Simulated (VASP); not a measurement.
# Ba8Ti8O23 (a cell with a defect) in VASP: single point with LDA

Aim: the single point of Ba8Ti8O23 (a cell with a defect) with LDA.

Program: VASP 6.6.1. These are calculated values, not measurements. Logs are shortened: lines on timing, memory, paths and dates and some standing lists are left out, and cuts for length are marked.

## 1. The cell of the first run

The cell holds a defect, 39 atoms: a = 7.869 Å, b = 7.869 Å, c = 7.869 Å, α = 90.00°, β = 90.00°, γ = 90.00°.

## 2. Single point, LDA

INCAR

```
PREC = Accurate ; ENCUT = 520
EDIFF = 1E-6 ; ISMEAR = 0
SIGMA = 0.02 ; LREAL = Auto
LASPH = T ; NELM = 120
ALGO = Normal ; ISIF = 2
LWAVE = F ; LCHARG = T
GGA = CA ; LELF = T
LVHAR = T ; NELECT = 312.0
NBANDS = 182 ; GGA_COMPAT = F
```

KPOINTS

```
Automatic mesh
0
Gamma
  2 2 2
  0.5 0.5 0.5
```

POSCAR

```
Ba8Ti8O23
1.0
    7.8690369075      0.0000000000      0.0000000000
    0.0000000000      7.8690369075      0.0000000000
    0.0000000000      0.0000000000      7.8690369075
Ba Ti O
8 8 23
Direct
   -0.0060379689      0.0000000000     -0.0060379689
   -0.0060379689      0.0000000000      0.5060379112
   -0.0050758435      0.4999999423     -0.0050758435
   -0.0050758435      0.4999999423      0.5050757859
    0.5060379112      0.0000000000     -0.0060379689
    0.5060379112      0.0000000000      0.5060379112
    0.5050757859      0.4999999423     -0.0050758435
    0.5050757859      0.4999999423      0.5050757859
    0.2499999712      0.2704351276      0.2499999712
    0.2499999712      0.2475126274      0.7500000406
    0.2499999712      0.7295648842      0.2499999712
    0.2499999712      0.7524872573      0.7500000406
    0.7500000406      0.2475126274      0.2499999712
    0.7500000406      0.2508177333      0.7500000406
    0.7500000406      0.7524872573      0.2499999712
    0.7500000406      0.7491822785      0.7500000406
    0.2499999712      0.2391719625      0.4928632367
    0.2499999712      0.7608280493      0.0071367056
    0.2499999712      0.7608280493      0.4928632367
    0.7500000406      0.2507491099      0.0007782401
    0.7500000406      0.2507491099      0.4992218293
    0.7500000406      0.7492509019      0.0007782401
    0.7500000406      0.7492509019      0.4992218293
    0.2499999712      0.2391719625      0.0071367056
    0.2499999712      0.0000000000      0.7500000406
    0.2499999712      0.4999999423      0.2499999712
    0.2499999712      0.4999999423      0.7500000406
    0.7500000406      0.0000000000      0.2499999712
    0.7500000406      0.0000000000      0.7500000406
    0.7500000406      0.4999999423      0.2499999712
    0.7500000406      0.4999999423      0.7500000406
    0.0071367056      0.2391719625      0.2499999712
    0.0007782401      0.2507491099      0.7500000406
    0.0071367056      0.7608280493      0.2499999712
    0.0007782401      0.7492509019      0.7500000406
    0.4928632367      0.2391719625      0.2499999712
    0.4992218293      0.2507491099      0.7500000406
    0.4928632367      0.7608280493      0.2499999712
    0.4992218293      0.7492509019      0.7500000406
```

Potentials or basis: VASP PAW LDA potentials, release 64 (Ba_sv, Ti_sv, O).

Launch:

```bash
$ cat potpaw_LDA.64/Ba_sv/POTCAR potpaw_LDA.64/Ti_sv/POTCAR potpaw_LDA.64/O/POTCAR > POTCAR
$ mpirun -np 1 vasp_std > vasp.out
```

OUTCAR:

```text
PREC = Accurate
   ENCUT = 520
   EDIFF = 1E-6
   ISMEAR = 0
   LREAL = Auto
   LASPH = T
   NELM = 120
   ISIF = 2
   GGA = CA
   NELECT = 312.0

 ion  position               nearest neighbor table
   1  0.994  0.000  0.994-  29 2.71  22 2.75  35 2.75  33 2.75  20 2.75  34 2.76  18 2.76  32 2.76
                            24 2.76  28 2.78  25 2.78  16 3.36  14 3.36  13 3.40  10 3.40  12 3.40
   2  0.994  0.000  0.506-  29 2.71  23 2.75  21 2.75  35 2.75  33 2.75  34 2.76  19 2.76  32 2.76
                            17 2.76  28 2.78  25 2.78  16 3.36  14 3.36  13 3.40  15 3.40  10 3.40
   3  0.995  0.500  0.995-  31 2.73  20 2.75  33 2.75  22 2.75  35 2.75  30 2.78  27 2.78  26 2.84
                            24 2.87  32 2.87  34 2.87  18 2.87  14 3.36  16 3.36   9 3.36  11 3.36
   4  0.995  0.500  0.505-  31 2.73  21 2.75  23 2.75  33 2.75  35 2.75  30 2.78  27 2.78  26 2.84
                            32 2.87  17 2.87  34 2.87  19 2.87  14 3.36  16 3.36   9 3.36  11 3.36
   5  0.506  0.000  0.994-  29 2.71  39 2.75  37 2.75  22 2.75  20 2.75  18 2.76  38 2.76  24 2.76
                            36 2.76  25 2.78  28 2.78  16 3.36  14 3.36  10 3.40  12 3.40  13 3.40
   6  0.506  0.000  0.506-  29 2.71  23 2.75  39 2.75  37 2.75  21 2.75  38 2.76  19 2.76  36 2.76
                            17 2.76  28 2.78  25 2.78  16 3.36  14 3.36  13 3.40  10 3.40  12 3.40
   7  0.505  0.500  0.995-  31 2.73  37 2.75  39 2.75  20 2.75  22 2.75  27 2.78  30 2.78  26 2.84
                            24 2.87  36 2.87  18 2.87  38 2.87  14 3.36  16 3.36   9 3.36  11 3.36
   8  0.505  0.500  0.505-  31 2.73  21 2.75  37 2.75  23 2.75  39 2.75  30 2.78  27 2.78  26 2.84
                            17 2.87  36 2.87  19 2.87  38 2.87  14 3.36  16 3.36   9 3.36  11 3.36
   9  0.250  0.270  0.250-  26 1.81  17 1.93  36 1.93  32 1.93  24 1.93   4 3.36   7 3.36   8 3.36
                             3 3.36   6 3.56   2 3.56   5 3.56   1 3.56
  10  0.250  0.248  0.750-  25 1.95  33 1.96  37 1.96  27 1.99  24 2.02  17 2.02   5 3.40   1 3.40
                             6 3.40   2 3.40   3 3.42   7 3.42   4 3.42   8 3.42
  11  0.250  0.730  0.250-  26 1.81  19 1.93  38 1.93  34 1.93  18 1.93   4 3.36   7 3.36   8 3.36
                             3 3.36   6 3.56   2 3.56   5 3.56   1 3.56
  12  0.250  0.752  0.750-  25 1.95  35 1.96  39 1.96  27 1.99  18 2.02  19 2.02   5 3.40   1 3.40
                             6 3.40   2 3.40   3 3.42   7 3.42   4 3.42   8 3.42
  13  0.750  0.248  0.250-  28 1.95  20 1.96  21 1.96  30 1.99  32 2.02  36 2.02   2 3.40   1 3.40
                             6 3.40   5 3.40   3 3.42   4 3.42   7 3.42   8 3.42
  14  0.750  0.251  0.750-  31 1.96  20 1.97  33 1.97  21 1.97  37 1.97  29 1.97   1 3.36   2 3.36
                             5 3.36   6 3.36   3 3.36   4 3.36   7 3.36   8 3.36
  15  0.750  0.752  0.250-  28 1.95  22 1.96  23 1.96  30 1.99  34 2.02  38 2.02   2 3.40   1 3.40
                             6 3.40   5 3.40   3 3.42   4 3.42   7 3.42   8 3.42
  16  0.750  0.749  0.750-  31 1.96  22 1.97  35 1.97  23 1.97  39 1.97  29 1.97   1 3.36   2 3.36
                             5 3.36   6 3.36   3 3.36   4 3.36   7 3.36   8 3.36
  17  0.250  0.239  0.493-   9 1.93  10 2.02   6 2.76   2 2.76   4 2.87   8 2.87
  18  0.250  0.761  0.007-  11 1.93  12 2.02   5 2.76   1 2.76   3 2.87   7 2.87
  19  0.250  0.761  0.493-  11 1.93  12 2.02   6 2.76   2 2.76   4 2.87   8 2.87
  20  0.750  0.251  0.001-  13 1.96  14 1.97   3 2.75   7 2.75   1 2.75   5 2.75
  21  0.750  0.251  0.499-  13 1.96  14 1.97   4 2.75   8 2.75   2 2.75   6 2.75
  22  0.750  0.749  0.001-  15 1.96  16 1.97   3 2.75   7 2.75   1 2.75   5 2.75
[... 15 lines left out ...]
  38  0.493  0.761  0.250-  11 1.93  15 2.02   6 2.76   5 2.76   7 2.87   8 2.87
  39  0.499  0.749  0.750-  12 1.96  16 1.97   7 2.75   8 2.75   5 2.75   6 2.75

  LATTYP: Found a simple cubic cell.
 ALAT       =     7.8690369075

  Lattice vectors:

 A1 = (   7.8690369075,   0.0000000000,   0.0000000000)
 A2 = (   0.0000000000,   7.8690369075,   0.0000000000)
 A3 = (   0.0000000000,   0.0000000000,   7.8690369075)

Analysis of symmetry for initial positions (statically):
=====================================================================
 Subroutine PRICEL returns:
 Original cell was already a primitive cell.

 Routine SETGRP: Setting up the symmetry group for a
 simple cubic supercell.

 Subroutine GETGRP returns: Found 16 space group operations
 (whereof  4 operations were pure point group operations)
 out of a pool of 48 trial point group operations.

The static configuration has the point symmetry C_2v.
 The point group associated with its full space group is D_4h.

Analysis of symmetry for dynamics (positions and initial velocities):
=====================================================================
 Subroutine PRICEL returns:
 Original cell was already a primitive cell.

 Routine SETGRP: Setting up the symmetry group for a
 simple cubic supercell.

 Subroutine GETGRP returns: Found 16 space group operations
 (whereof  4 operations were pure point group operations)
 out of a pool of 48 trial point group operations.

The dynamic configuration has the point symmetry C_2v.
 The point group associated with its full space group is D_4h.

 Subroutine INISYM returns: Found 16 space group operations
 (whereof  4 operations are pure point group operations),
 and found     1 'primitive' translations

[... 101 lines left out ...]
Automatic generation of k-mesh.
 Grid dimensions read from file:
 generate k-points for:    2    2    2

 Generating k-lattice:

  Cartesian coordinates                     Fractional coordinates (reciprocal lattice)
     0.063540177  0.000000000  0.000000000     0.500000000  0.000000000  0.000000000
     0.000000000  0.063540177  0.000000000     0.000000000  0.500000000  0.000000000
     0.000000000  0.000000000  0.063540177     0.000000000  0.000000000  0.500000000

  Length of vectors
     0.063540177  0.063540177  0.063540177

  Shift w.r.t. Gamma in fractional coordinates (k-lattice)
     0.500000000  0.500000000  0.500000000

 Subroutine IBZKPT returns following result:
 ===========================================

 Found      1 irreducible k-points:

 Following reciprocal coordinates:
            Coordinates               Weight
  0.250000  0.250000  0.250000      8.000000
   k-points           NKPTS =      1   k-points in BZ     NKDIM =      1   number of bands    NBANDS=    182
   number of dos      NEDOS =    301   number of ions     NIONS =     39
   total plane-waves  NPLWV = 216000
   dimension x,y,z NGX =    60 NGY =   60 NGZ =   60
   dimension x,y,z NGXF=   120 NGYF=  120 NGZF=  120
   ions per type =               8   8  23
   NGX,Y,Z   is equivalent  to a cutoff of  12.68, 12.68, 12.68 a.u.
   NGXF,Y,Z  is equivalent  to a cutoff of  25.35, 25.35, 25.35 a.u.
 SYSTEM =  unknown system
   PREC   = accura    normal or accurate (medium, high low for compatibility)
   ISTART =      0    job   : 0-new  1-cont  2-samecut
   ICHARG =      2    charge: 1-file 2-atom 10-const
   ISPIN  =      1    spin polarized calculation?
   LNONCOLLINEAR =      F non collinear calculations
   LSORBIT =      F    spin-orbit coupling
   LASPH  =      T    aspherical Exc in radial PAW
   ENCUT  =  520.0 eV  38.22 Ry    6.18 a.u.  14.63 14.63 14.63*2*pi/ulx,y,z
   NELM   =    120;   NELMIN=  2; NELMDL= -5     # of ELM steps
   EDIFF  = 0.1E-05   stopping-criterion for ELM
   LREAL  =      T    real-space projection
   EDIFFG = 0.1E-04   stopping-criterion for IOM
   NSW    =      0    number of steps for IOM
   IBRION =     -1    ionic relax: 0-MD 1-quasi-New 2-CG
   NFREE  =      0    steps in history (QN), initial steepest desc. (CG)
   ISIF   =      2    stress and relaxation
   ISYM   =      2    0-nonsym 1-usesym 2-fastsym
   POTIM  = 0.5000    time-step for ionic-motion
   TEBEG  =    0.0;   TEEND  =   0.0 temperature during run
   PSTRESS=    0.0 pullay stress
   NELECT =     312.0000    total number of electrons
   NUPDOWN=      -1.0000    fix difference up-down
   EMIN   =  10.00;   EMAX   =-10.00  energy-range for DOS
   EFERMI =   0.00;   METHOD = LEGACY
   ISMEAR =     0;   SIGMA  =   0.02  broadening in eV -4-tet -1-fermi 0-gaus
   EFERMI_NEDOS =   21; number of points for ismear=-14 and -15
   IALGO  =     38    algorithm
   IMIX   =      4    mixing-type and parameters
     AMIX     =   0.40;   BMIX     =  1.00
     AMIX_MAG =   1.60;   BMIX_MAG =  1.00
  volume/ion in A,a.u.               =      12.49        84.31
  Fermi-wavevector in a.u.,A,eV,Ry     =   1.411036  2.666472 27.089509  1.991023
  Thomas-Fermi vector in A             =   2.532929
   LORBIT       =      0    0 simple, 1 ext, 2 COOP (PROOUT), +10 PAW based schemes
   GGA     = CA    functional components
   LHFCALC =     F    Hartree Fock is set to
   AEXX    =    0.0000 exact exchange contribution
   IVDW    =     0    specifies the selected vdW correction
   LEPSILON=     F    determine dielectric tensor
   LRPA    =     F    only Hartree local field effects (RPA)
 non-spin polarized calculation
 Gauss-broadening in eV      SIGMA  =   0.02
  energy-cutoff  :      520.00
  volume of cell :      487.26
 maximum number of plane-waves:     13136
 NGX is ok and might be reduce to    60
   NGX = 29   NGY = 29   NGZ = 29

 number of electron     311.9999952 magnetization

 Free energy of the ion-electron system (eV)
  ---------------------------------------------------
  ext. energy  EPLUGINS =         0.00000000
  ---------------------------------------------------
  free energy    TOTEN  =      -354.27503268 eV

  energy without entropy =     -354.27503268  energy(sigma->0) =     -354.27503268

 E-fermi :   3.8486     XC(G=0): -11.8381

 val. band max:        3.6527766445   @ k =   0.2500   0.2500   0.2500
 cond. band min:       6.0605650160   @ k =   0.2500   0.2500   0.2500
 fundamental gap:      2.4077883715
 Fermi energy:         3.8486456521

 k-point     1 :       0.2500    0.2500    0.2500
  band No.  band energies     occupation
      1     -51.9431      2.00000
      2     -51.9403      2.00000
      3     -51.8896      2.00000
      4     -51.8896      2.00000
      5     -51.8886      2.00000
      6     -51.8886      2.00000
[... 160 lines left out ...]
    167       7.3190      0.00000
    168       7.3432      0.00000
 [bands above 168 left out]

------------------------ aborting loop because EDIFF is reached ----------------------------------------

  FORCE on cell =-STRESS in cart. coord.  units (eV):
  Direction    XX          YY          ZZ          XY          YZ          ZX
  --------------------------------------------------------------------------------------
  -------------------------------------------------------------------------------------
  Total      -11.2133817     -5.1017363    -11.2133817      0.0000000     -0.0000000      0.0000000
  in kB      -36.8707897    -16.7750506    -36.8707897      0.0000000     -0.0000000      0.0000000
  external PRESSURE =     -30.1722100 kB  Pullay stress =       0.0000000 kB

 VOLUME and BASIS-vectors are now :
 -----------------------------------------------------------------------------
  energy-cutoff  :      520.00
  volume of cell :      487.26
      direct lattice vectors                 reciprocal lattice vectors
     7.869036907  0.000000000  0.000000000     0.127080355  0.000000000  0.000000000
     0.000000000  7.869036907  0.000000000     0.000000000  0.127080355  0.000000000
     0.000000000  0.000000000  7.869036907     0.000000000  0.000000000  0.127080355

 POSITION                                       TOTAL-FORCE (eV/Angst)
 -----------------------------------------------------------------------------------
      7.82152      0.00000      7.82152         0.043698     -0.000000      0.043698
      7.82152      0.00000      3.98203         0.043698     -0.000000     -0.043698
      7.82909      3.93452      7.82909         0.055210     -0.000000      0.055210
      7.82909      3.93452      3.97446         0.055210     -0.000000     -0.055210
      3.98203      0.00000      7.82152        -0.043698     -0.000000      0.043698
      3.98203      0.00000      3.98203        -0.043698     -0.000000     -0.043698
[... 31 lines left out ...]
      3.87836      5.98698      1.96726         0.012760     -0.016699      0.000000
      3.92839      5.89588      5.90178         0.003651     -0.004787     -0.000000
 -----------------------------------------------------------------------------------
    total drift:                               -0.011715      0.003910     -0.011715

  FREE ENERGIE OF THE ION-ELECTRON SYSTEM (eV)
  ---------------------------------------------------
  free  energy   TOTEN  =      -354.2750326763 eV

  energy  without entropy=     -354.2750326763  energy(sigma->0) =     -354.27503268
```

Wall time 4.4 min (1 thread of Intel Xeon 8259CL, shared host); peak memory 0.41 GiB.

Results:

* Free energy: -354.2750 eV
* Largest force: 0.149 eV/Å

Forces in eV/Å, atoms in the order of the input:
```
Ba   0.044  0.000  0.044
Ba   0.044  0.000 -0.044
Ba   0.055  0.000  0.055
Ba   0.055  0.000 -0.055
Ba  -0.044  0.000  0.044
Ba  -0.044  0.000 -0.044
Ba  -0.055  0.000  0.055
Ba  -0.055  0.000 -0.055
Ti   0.000 -0.149  0.000
Ti   0.000  0.037  0.000
Ti   0.000  0.149  0.000
Ti   0.000 -0.037  0.000
Ti   0.000  0.037  0.000
Ti   0.000  0.027  0.000
Ti   0.000 -0.037  0.000
Ti   0.000 -0.027  0.000
O    0.000  0.017  0.013
O    0.000 -0.017 -0.013
O    0.000 -0.017  0.013
O    0.000  0.005 -0.004
O    0.000  0.005  0.004
O    0.000 -0.005 -0.004
O    0.000 -0.005  0.004
O    0.000  0.017 -0.013
O    0.000  0.000  0.000
O    0.000  0.000  0.000
O    0.000  0.000  0.000
O    0.000  0.000  0.000
O    0.000  0.000  0.000
O    0.000  0.000  0.000
O    0.000  0.000  0.000
O   -0.013  0.017  0.000
O   -0.004  0.005  0.000
O   -0.013 -0.017  0.000
O   -0.004 -0.005  0.000
O    0.013  0.017  0.000
O    0.004  0.005  0.000
O    0.013 -0.017  0.000
O    0.004 -0.005  0.000
```

Caveat: the cell carries a net charge on a neutralising background, which shifts energy and pressure; the cell is charged against a uniform background, so pressure and absolute levels hang on convention; spin-orbit coupling is left out, which moves the levels of the heavy elements.
